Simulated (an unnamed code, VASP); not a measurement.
## Hf3Si2O: VASP beside the unnamed code

```xyz
6
Lattice="6.4517 0.0000 0.0000 -3.2259 5.5874 0.0000 0.0000 0.0000 3.7180" Properties=species:S:1:pos:R:3 pbc="T T T"
Hf    3.2259    0.0000    1.8590
Hf   -1.6129    2.7937    1.8590
Hf    1.6129    2.7937    1.8590
Si    0.0000    3.7249    0.0000
Si    3.2259    1.8625    0.0000
O     0.0000    0.0000    0.0000
```

Change from the starting cell: species swapped into the PrCo3Ni2 type (P6/mmm, No. 191).

Alike in both runs: functional PBE; k mesh 6 × 6 × 4; occupations gaussian, width 0.1 eV; no spin polarisation.

The unnamed code relaxed the structure, and its values are those at the end. VASP's run is a single point on that final structure, the one shown.

```csv
,VASP,unnamed code
version,VASP 6.6.1,unnamed code
potentials or method,"VASP PAW PBE potentials, release 64 (Hf_pv, Si, O)","scalar-relativistic, plane waves, PAW"
plane-wave cutoff (eV),520,420
valence electrons in the cell,44,92
```

The unnamed code gave:

| Property | Result |
| --- | --- |
| gap on the k mesh at the Fermi level (eV) | none |
| pressure (GPa) | -0.1 |

**Question.** Estimate VASP's values.

**Answer.** gap on the k mesh at the Fermi level (eV): none; pressure (GPa): -0.3.

A gap of «none» marks a metal or a gap that the smearing closes. With one functional, cell and mesh, what is left measures potentials, basis and numerics. VASP's potentials hold 44 valence electrons a cell and the unnamed code's 92, so a difference there can come from the potentials and not from the codes.

The k mesh is coarse, so the values compare programs but aren't converged. Neither program's run includes spin-orbit coupling.

How long it took:

|  | VASP | unnamed code |
| --- | --- | --- |
| wall time | not given | 235 s |
| run on | 1 core | 1 thread |
| processor | Intel Xeon 6975P-C (Granite Rapids) | Intel Xeon at 2.5 GHz (Skylake/Cascade Lake) |
| launch command | `mpirun -np 1 vasp_std > vasp.out` | `dft run input.yaml --threads 1 --pin off --max-ram 2560MiB --backend cpu --events-out ev --progress --plain --runs-dir out` |

Each run was timed once on a shared host, so it is rough. The unnamed code's time covers its whole relaxation, of 11 steps. The unnamed code was a development build. These times show the scale of the cost.
